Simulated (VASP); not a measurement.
Cs2SrS2, 5 atoms in the cell. Symmetry: Immm, No. 71, orthorhombic system. Conventional cell: a = 4.283 Å, b = 6.603 Å, c = 15.159 Å, α = 90.00°, β = 90.00°, γ = 90.00°. Cs (site symmetry mm2) has 4 S at 3.35 to 3.47 Å and 6 Cs at 4.21 to 4.28 Å and 1 Sr at 4.54 Å within 4.6 Å. Within 3.8 Å of Sr (site symmetry mmm) lie 4 S at 2.90 Å. Within 4.0 Å of S (site symmetry mm2) lie 2 Sr at 2.90 Å and 4 Cs at 3.35 to 3.47 Å and 1 S at 3.92 Å. 

- Program: VASP 6.6.1
- Task: single point
- Functional: PBEsol
- Potentials or basis: VASP PAW PBE potentials, release 64 (Cs_sv, Sr_sv, S)
- Cutoff: 500 eV
- k mesh: 6 × 6 × 6
- Occupations: fermi-dirac, width 0.03 eV
- Spin: no spin polarisation
- Dipole correction: no
- Further INCAR settings: ALGO = Normal; EDIFF = 1e-06; NBANDS = 28

Potentials or basis: VASP PAW PBE potentials, release 64 (Cs_sv, Sr_sv, S).

Command:

```sh
$ cat potpaw_PBE.64/Cs_sv/POTCAR potpaw_PBE.64/Sr_sv/POTCAR potpaw_PBE.64/S/POTCAR > POTCAR
$ mpirun -np 1 vasp_std > vasp.out
```

Hardware: 1 thread of Intel(R) Xeon(R) 6975P-C (Granite Rapids) (shared host).

Q: Estimate the wall time of this run.

A: Wall time 4.7 min on 1 thread of Intel(R) Xeon(R) 6975P-C (Granite Rapids) (shared host), peak memory 0.72 GiB. Counts: scf iterations 17, k points 46.
